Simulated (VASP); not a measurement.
# CdC2 (I4/mmm) in VASP: a series of runs

Runs on CdC2. Level: LDA. Tasks: single point, relaxation of cell and atoms.

Everything below comes from runs of VASP 6.6.1. Logs are shortened: lines on timing, memory, paths and dates and some standing lists are left out, and cuts for length are marked.

## 1. The cell of the first run

It takes space group I4/mmm (No. 139, tetragonal). The conventional cell has a = 4.099 Å, b = 4.099 Å, c = 5.387 Å, α = 90.00°, β = 90.00°, γ = 90.00°. Within 2.7 Å of Cd (site symmetry 4/mmm) lie 2 C at 2.07 Å. Within 1.7 Å of C (site symmetry 4mm) lie 1 C at 1.24 Å.

## 2. Single point, LDA

The input, INCAR:

```
SYSTEM = CdC2
PREC     = Accurate       ! precision mode
ENCUT    = 600            ! plane-wave cutoff, eV
EDIFF    = 1E-6           ! SCF threshold, eV
ISMEAR   = 0              ! smearing method
SIGMA    = 0.01           ! smearing width, eV
LREAL    = .False.        ! projectors in reciprocal space
LASPH    = .True.         ! aspherical terms in the spheres
NELM     = 120            ! most SCF steps
ALGO     = Normal         ! electronic algorithm
ISIF     = 2              ! what is computed and relaxed
LWAVE    = .False.        ! write WAVECAR
LCHARG   = .False.        ! write CHGCAR
GGA      = CA             ! functional
NBANDS   = 21             ! bands
GGA_COMPAT= .False.
```

The input, KPOINTS:

```
regular mesh
0
Gamma
  8 8 8
  0 0 0
```

The input, POSCAR:

```
CdC2
1.0
   -2.0493738023      2.0493738023      2.6934399217
    2.0493738023     -2.0493738023      2.6934399217
    2.0493738023      2.0493738023     -2.6934399217
Cd C
1 2
Direct
    0.0000000000      0.0000000000      0.0000000000
    0.6148719676      0.6148719676      0.0000000000
    0.3851280324      0.3851280324      0.0000000000
```

Potentials or basis: VASP PAW LDA potentials, release 64 (Cd_sv_GW, C).

Command:

```
$ cat potpaw_LDA.64/Cd_sv_GW/POTCAR potpaw_LDA.64/C/POTCAR > POTCAR
$ mpirun -np 1 vasp_std > vasp.out
```

OUTCAR:

```text
SYSTEM = CdC2
   PREC = Accurate
   ENCUT = 600
   EDIFF = 1E-6
   ISMEAR = 0
   LREAL = .False.
   LASPH = .True.
   NELM = 120
   ISIF = 2
   GGA = CA

 ion  position               nearest neighbor table
   1  0.000  0.000  0.000-   2 2.07   3 2.07
   2  0.615  0.615  0.000-   3 1.24   1 2.07
   3  0.385  0.385  0.000-   2 1.24   1 2.07

  LATTYP: Found a body centered tetragonal cell.
 ALAT       =     4.0987476046
 C/A-ratio  =     1.3142745939

  Lattice vectors:

 A1 = (  -2.0493738023,   2.0493738023,   2.6934399217)
 A2 = (   2.0493738023,  -2.0493738023,   2.6934399217)
 A3 = (   2.0493738023,   2.0493738023,  -2.6934399217)

Analysis of symmetry for initial positions (statically):
=====================================================================
 Subroutine PRICEL returns:
 Original cell was already a primitive cell.

 Routine SETGRP: Setting up the symmetry group for a
 body centered tetragonal supercell.

 Subroutine GETGRP returns: Found 16 space group operations
 (whereof 16 operations were pure point group operations)
 out of a pool of 16 trial point group operations.

The static configuration has the point symmetry D_4h.

Analysis of symmetry for dynamics (positions and initial velocities):
=====================================================================
 Subroutine PRICEL returns:
 Original cell was already a primitive cell.

 Routine SETGRP: Setting up the symmetry group for a
 body centered tetragonal supercell.

 Subroutine GETGRP returns: Found 16 space group operations
 (whereof 16 operations were pure point group operations)
 out of a pool of 16 trial point group operations.

The dynamic configuration has the point symmetry D_4h.

 Subroutine INISYM returns: Found 16 space group operations
 (whereof 16 operations are pure point group operations),
 and found     1 'primitive' translations

----------------------------------------------------------------------------------------

                                     Primitive cell

  volume of cell :      45.2491

  direct lattice vectors                    reciprocal lattice vectors
[... 81 lines left out ...]
   ISTART =      0    job   : 0-new  1-cont  2-samecut
   ICHARG =      2    charge: 1-file 2-atom 10-const
   ISPIN  =      1    spin polarized calculation?
   LNONCOLLINEAR =      F non collinear calculations
   LSORBIT =      F    spin-orbit coupling
   LASPH  =      T    aspherical Exc in radial PAW
   ENCUT  =  600.0 eV  44.10 Ry    6.64 a.u.   7.90  7.90  7.90*2*pi/ulx,y,z
   NELM   =    120;   NELMIN=  2; NELMDL= -5     # of ELM steps
   EDIFF  = 0.1E-05   stopping-criterion for ELM
   LREAL  =      F    real-space projection
   EDIFFG = 0.1E-04   stopping-criterion for IOM
   NSW    =      0    number of steps for IOM
   IBRION =     -1    ionic relax: 0-MD 1-quasi-New 2-CG
   NFREE  =      0    steps in history (QN), initial steepest desc. (CG)
   ISIF   =      2    stress and relaxation
   ISYM   =      2    0-nonsym 1-usesym 2-fastsym
   POTIM  = 0.5000    time-step for ionic-motion
   TEBEG  =    0.0;   TEEND  =   0.0 temperature during run
   PSTRESS=    0.0 pullay stress
   NELECT =      28.0000    total number of electrons
   NUPDOWN=      -1.0000    fix difference up-down
   EMIN   =  10.00;   EMAX   =-10.00  energy-range for DOS
   EFERMI =   0.00;   METHOD = LEGACY
   ISMEAR =     0;   SIGMA  =   0.01  broadening in eV -4-tet -1-fermi 0-gaus
   EFERMI_NEDOS =   21; number of points for ismear=-14 and -15
   IALGO  =     38    algorithm
   IMIX   =      4    mixing-type and parameters
     AMIX     =   0.40;   BMIX     =  1.00
     AMIX_MAG =   1.60;   BMIX_MAG =  1.00
  volume/ion in A,a.u.               =      15.08       101.79
  Fermi-wavevector in a.u.,A,eV,Ry     =   1.395054  2.636269 26.479320  1.946175
  Thomas-Fermi vector in A             =   2.518543
   LORBIT       =      0    0 simple, 1 ext, 2 COOP (PROOUT), +10 PAW based schemes
   GGA     = CA    functional components
   LHFCALC =     F    Hartree Fock is set to
   AEXX    =    0.0000 exact exchange contribution
   IVDW    =     0    specifies the selected vdW correction
   LEPSILON=     F    determine dielectric tensor
   LRPA    =     F    only Hartree local field effects (RPA)
 non-spin polarized calculation
 Gauss-broadening in eV      SIGMA  =   0.01
  energy-cutoff  :      600.00
  volume of cell :       45.25
 maximum number of plane-waves:      1538
   NGX = 15   NGY = 15   NGZ = 15

 number of electron      28.0000000 magnetization

 Free energy of the ion-electron system (eV)
  ---------------------------------------------------
  ext. energy  EPLUGINS =         0.00000000
  ---------------------------------------------------
  free energy    TOTEN  =       -18.28349553 eV

  energy without entropy =      -18.28349553  energy(sigma->0) =      -18.28349553

 E-fermi :   2.4888     XC(G=0): -10.5802

 val. band max:        2.3779700462   @ k =  -0.2500   0.2500   0.2500
 cond. band min:       5.6282133637   @ k =   0.5000  -0.0000   0.0000
 fundamental gap:      3.2502433175
 Fermi energy:         2.4887663609

 k-point     1 :       0.0000    0.0000    0.0000
  band No.  band energies     occupation
      1     -98.1874      2.00000
      2     -59.5824      2.00000
      3     -59.5824      2.00000
      4     -59.5482      2.00000
      5     -10.9661      2.00000
      6      -5.7706      2.00000
[... 565 lines left out ...]
     20      15.6423      0.00000
     21      17.0024      0.00000

 [... further k-points ...]

------------------------ aborting loop because EDIFF is reached ----------------------------------------

  FORCE on cell =-STRESS in cart. coord.  units (eV):
  Direction    XX          YY          ZZ          XY          YZ          ZX
  --------------------------------------------------------------------------------------
  -------------------------------------------------------------------------------------
  Total       -0.1135340     -0.1135340      0.1298697      0.0000000     -0.0000000      0.0000000
  in kB       -4.0200061     -4.0200061      4.5984229      0.0000000     -0.0000000      0.0000000
  external PRESSURE =      -1.1471964 kB  Pullay stress =       0.0000000 kB

 VOLUME and BASIS-vectors are now :
 -----------------------------------------------------------------------------
  energy-cutoff  :      600.00
  volume of cell :       45.25
      direct lattice vectors                 reciprocal lattice vectors
    -2.049373802  2.049373802  2.693439922     0.000000000  0.243976965  0.185636218
     2.049373802 -2.049373802  2.693439922     0.243976965  0.000000000  0.185636218
     2.049373802  2.049373802 -2.693439922     0.243976965  0.243976965  0.000000000

 POSITION                                       TOTAL-FORCE (eV/Angst)
 -----------------------------------------------------------------------------------
      0.00000      0.00000      0.00000        -0.000000     -0.000000     -0.000000
      0.00000      0.00000      3.31224         0.000000      0.000000      0.053869
      0.00000      0.00000      2.07464        -0.000000     -0.000000     -0.053869
 -----------------------------------------------------------------------------------
    total drift:                                0.000000      0.000000      0.000000

  FREE ENERGIE OF THE ION-ELECTRON SYSTEM (eV)
  ---------------------------------------------------
  free  energy   TOTEN  =       -18.2834955312 eV

  energy  without entropy=      -18.2834955312  energy(sigma->0) =      -18.28349553
```

OSZICAR:

```text
N       E                     dE             d eps       ncg     rms          rms(c)
DAV:   1     0.457461528817E+03    0.45746E+03   -0.16765E+04  2533   0.186E+03
DAV:   2     0.267664152551E+02   -0.43070E+03   -0.39195E+03  2483   0.613E+02
DAV:   3    -0.199140326443E+02   -0.46680E+02   -0.45744E+02  3772   0.219E+02
DAV:   4    -0.218662157306E+02   -0.19522E+01   -0.19494E+01  2974   0.473E+01
DAV:   5    -0.219643397220E+02   -0.98124E-01   -0.98113E-01  3795   0.110E+01    0.241E+01
DAV:   6    -0.184257737912E+02    0.35386E+01   -0.49578E+00  3672   0.572E+01    0.199E+01
DAV:   7    -0.183067692744E+02    0.11900E+00   -0.28417E+00  3191   0.135E+01    0.110E+01
DAV:   8    -0.182976241825E+02    0.91451E-02   -0.26263E-01  3497   0.759E+00    0.131E+00
DAV:   9    -0.182833344137E+02    0.14290E-01   -0.48292E-02  3738   0.402E+00    0.272E-01
DAV:  10    -0.182835441793E+02   -0.20977E-03   -0.35611E-03  2836   0.559E-01    0.189E-01
DAV:  11    -0.182836511512E+02   -0.10697E-03   -0.11863E-03  3582   0.450E-01    0.933E-02
DAV:  12    -0.182834931095E+02    0.15804E-03   -0.57628E-04  3395   0.258E-01    0.212E-02
DAV:  13    -0.182834959754E+02   -0.28659E-05   -0.35165E-05  2906   0.474E-02    0.102E-02
DAV:  14    -0.182834955312E+02    0.44414E-06   -0.30469E-06  3093   0.179E-02
   1 F= -.18283496E+02 E0= -.18283496E+02  d E =-.214285E-57
```

It took 25 s on 1 thread of Intel Xeon 6975P-C (Granite Rapids), shared host; peak memory 0.21 GiB.

Results:

```yaml
Free_energy: -18.2835 eV
Pressure: -0.1 GPa
Largest_force: 0.054 eV/Å
Band_gap_on_the_k_mesh: 3.25 eV, indirect (least direct gap 3.83 eV)
```

Forces in eV/Å, atoms in the order of the input:
```
Cd   0.000  0.000  0.000
C    0.000  0.000  0.054
C    0.000  0.000 -0.054
```

Stress tensor (GPa, compression positive):
```
-0.40  0.00  0.00
 0.00 -0.40  0.00
 0.00  0.00  0.46
```

Levels at points of the mesh, in eV from the valence-band top:
```
           k point  band 11  band 12  band 13  band 14  band 15  band 16  band 17  band 18
(0.00, 0.00, 0.00)    -4.04    -3.49    -1.20    -1.20     4.97     4.97     7.13     9.55
(0.50, 0.00, 0.00)    -4.80    -2.64    -1.12    -0.72     3.25     4.14     6.11     7.60
(0.50, 0.50, 0.00)    -4.59    -4.03    -2.60    -1.60     3.67     6.71     7.43     7.66
(0.50, 0.50, 0.50)    -5.95    -2.78    -2.78    -1.60     4.24     7.06     7.21     7.21
```

A k mesh can miss the band edges. LDA gaps usually lie below the measured ones, often by a third to a half.

## 3. Single point, LDA

This run uses another cell than the first one, of 11.58 Å³/atom, 0.768 times its volume.

The input, INCAR:

```
ALGO = Normal
EDIFF = 1E-7
ENCUT = 520
GGA = CA
ISIF = 2
ISMEAR = 0
LASPH = T
LCHARG = F
LREAL = F
LWAVE = F
NBANDS = 17
NELM = 60
PREC = Accurate
SIGMA = 0.01
```

The input, KPOINTS:

```
k-points
0
Gamma
  8 8 8
```

The input, POSCAR:

```
CdC2
1.0
   -1.7827345053      1.7827345053      2.7326164410
    1.7827345053     -1.7827345053      2.7326164410
    1.7827345053      1.7827345053     -2.7326164410
Cd C
1 2
Direct
    0.0000000000      0.0000000000      0.0000000000
    0.6133695434      0.6133695434      0.0000000000
    0.3866304566      0.3866304566      0.0000000000
```

Potentials or basis: VASP PAW LDA potentials, release 64 (Cd, C).

Command:

```
$ cat potpaw_LDA.64/Cd/POTCAR potpaw_LDA.64/C/POTCAR > POTCAR
$ mpirun -np 1 vasp_std > vasp.out
```

It took 29 s on 1 thread of Intel Xeon Platinum 8259CL at 2.50GHz (Skylake/Cascade Lake), shared host; peak memory 0.16 GiB.

It converged, with:

| Item | Value |
| --- | --- |
| Free energy | -17.7189 eV |
| Pressure | 21.6 GPa |
| Largest force | 0.006 eV/Å |
| Band gap on the k mesh | 1.96 eV, indirect (least direct gap 2.95 eV) |

Forces in eV/Å, atoms in the order of the input:
```
Cd   0.000  0.000  0.000
C    0.000  0.000 -0.006
C    0.000  0.000  0.006
```

Stress tensor (GPa, compression positive):
```
20.89  0.00  0.00
 0.00 20.89  0.00
 0.00  0.00 23.14
```

Levels at points of the mesh, in eV from the valence-band top:
| k point | band 6 | band 7 | band 8 | band 9 | band 10 | band 11 | band 12 | band 13 | band 14 | band 15 |
| --- | --- | --- | --- | --- | --- | --- | --- | --- | --- | --- |
| (0.00, 0.00, 0.00) | -8.09 | -5.04 | -3.69 | -2.59 | -2.59 | 3.79 | 3.79 | 7.19 | 9.69 | 10.32 |
| (0.50, 0.00, 0.00) | -7.95 | -6.41 | -4.16 | -1.76 | -1.43 | 2.98 | 3.56 | 6.16 | 6.61 | 10.14 |
| (0.50, 0.50, 0.00) | -7.46 | -6.47 | -5.71 | -3.78 | -3.37 | 1.96 | 5.94 | 6.46 | 9.21 | 9.31 |
| (0.50, 0.50, 0.50) | -7.86 | -7.86 | -4.36 | -4.36 | -1.51 | 2.69 | 6.43 | 6.43 | 7.07 | 12.10 |

A k mesh can miss the band edges. A hybrid or GW would open this gap; LDA tends to underestimate it.

(Part 1 of 2 ends here.)
